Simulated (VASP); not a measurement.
A run of VASP 6.6.1 is set up as follows.

The input INCAR:

```
ALGO = Normal ; EDIFF = 1E-6
ENCUT = 600 ; GGA = PE
GGA_COMPAT = F ; ISIF = 2
ISMEAR = 0 ; ISPIN = 2
LASPH = T ; LCHARG = T
LDAU = T ; LDAUJ = 0 0
LDAUL = 2 -1 ; LDAUPRINT = 1
LDAUTYPE = 2 ; LDAUU = 3.25 0
LELF = T ; LMAXMIX = 4
LORBIT = 11 ; LREAL = F
LVHAR = T ; LWAVE = F
MAGMOM = 1.67 -1.67 -1.67 1.67 0 0 0 0 0 0 ; NBANDS = 59
NELM = 200 ; PREC = Accurate
SIGMA = 0.05
```

The input KPOINTS:

```
k-points
0
Gamma
  4 4 4
```

POSCAR

```
V2O3
1.0
    2.5499608459      1.4722206798      4.6822979261
   -2.5516334140      1.4723415039      4.6830730991
   -0.0007316473     -2.9459499483      4.6830730013
V O
4 6
Direct
    0.3512709074      0.3512267629      0.3512802117
    0.1487290832      0.1487197924      0.1487732442
    0.6487449019      0.6487832649      0.6486913150
    0.8512551123      0.8513086832      0.8512167200
    0.5526813191      0.9473099737      0.2499639876
    0.2500000034      0.5526479629      0.9473520321
    0.9473186907      0.2500360040      0.5526900252
    0.4473282148      0.0526588880      0.7500002154
    0.7499999966      0.4473088804      0.0526911311
    0.0526717707      0.7499997879      0.4473411174
```

Potentials or basis: VASP PAW PBE potentials, release 64 (V_sv, O).

Launch:

```sh
$ cat potpaw_PBE.64/V_sv/POTCAR potpaw_PBE.64/O/POTCAR > POTCAR
$ mpirun -np 1 vasp_std > vasp.out
```

Task: Predict the pressure.

Result: 3.1 GPa.

Task: Estimate the site moments.

Result: V +1.85, -1.85 (each value once); O +0.00, -0.00 (each value once) μB.

Task: Estimate the band gap on the k mesh.

Result: 1.50 eV.

Forces on the atoms (eV/Å):
```
V    0.000 -0.001 -0.032
V    0.001  0.000  0.032
V    0.000 -0.001  0.032
V    0.001  0.000 -0.032
O    0.029  0.000  0.001
O   -0.016  0.027  0.000
O   -0.015 -0.026 -0.001
O   -0.031  0.000 -0.001
O    0.014 -0.025  0.000
O    0.016  0.026  0.001
```

Caveat: the cell stands under pressure. The state reached can hang on the start; a lower one may exist.

The PBE+U single point behind this (10 atoms in its input) took 9.9 min of wall time on one MPI rank of virtual AMD Turin. The host was shared, so the time is rough.
